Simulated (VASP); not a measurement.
Set up this calculation in VASP 6.6.1, as the native input.

```
Task                   : electric field gradients
Functional             : PBEsol
Potentials or basis    : VASP PAW PBE potentials, release 64 (Co)
Cutoff                 : 520 eV
k mesh                 : 19 × 19 × 10
Occupations            : fermi-dirac, width 0.05 eV
Spin                   : collinear spin, ferromagnetic start
Starting moments       : [2.0, 2.0] μB
Dipole correction      : no
Further INCAR settings : ALGO = Normal; EDIFF = 1e-08; NBANDS = 20
```

The structure of Co lies in POSCAR:

```
Co
1.0
    2.5190008694      0.0000000000      0.0000000000
   -1.2595004347      2.1815187451      0.0000000000
    0.0000000000      0.0000000000      4.2137300000
Co
2
Direct
    0.3333333333      0.6666666667      0.2500000000
    0.6666666667      0.3333333333      0.7500000000
```

This cell differs from its parent crystal: zz strain of +3 %.

One way to write it, as run:

INCAR

```
  ALGO = Normal
  EDIFF = 1E-8
  ENCUT = 520
  GGA = PS
  ISIF = 2
  ISMEAR = -1
  ISPIN = 2
  LASPH = T
  LCHARG = F
  LEFG = T
  LMAXMIX = 4
  LORBIT = 11
  LREAL = F
  LWAVE = F
  MAGMOM = 2 2
  NBANDS = 20
  NELM = 150
  PREC = Accurate
  SIGMA = 0.05
```

KPOINTS

```
k-points
0
Gamma
  19 19 10
```

Potentials or basis: VASP PAW PBE potentials, release 64 (Co).

Run with:

```console
$ cat potpaw_PBE.64/Co/POTCAR > POTCAR
$ mpirun -np 1 vasp_std > vasp.out
```

Results of the run:

```
Pressure                                              : -20.5 GPa
Net moment                                            : 3.34 μB per cell
Site moments                                          : Co +1.70 μB
Largest electric field gradient by atom               : Co +7.6 V/Å²
Valence electrons inside the program's atomic spheres : Co 8.15
```

Caveat: the cell differs from its parent crystal (zz strain of +3 %); the stress differs along the axes, from -26 to -18 GPa; without QUAD_EFG the Cq values of the log hold for a quadrupole moment of 1 mb, not for the nuclei; the PAW data sets were made with another functional, which shifts forces and pressure a little.

Wall time 4.7 min on 1 thread of AMD EPYC (Zen 3), with other jobs on the host, peak memory 0.24 GiB.
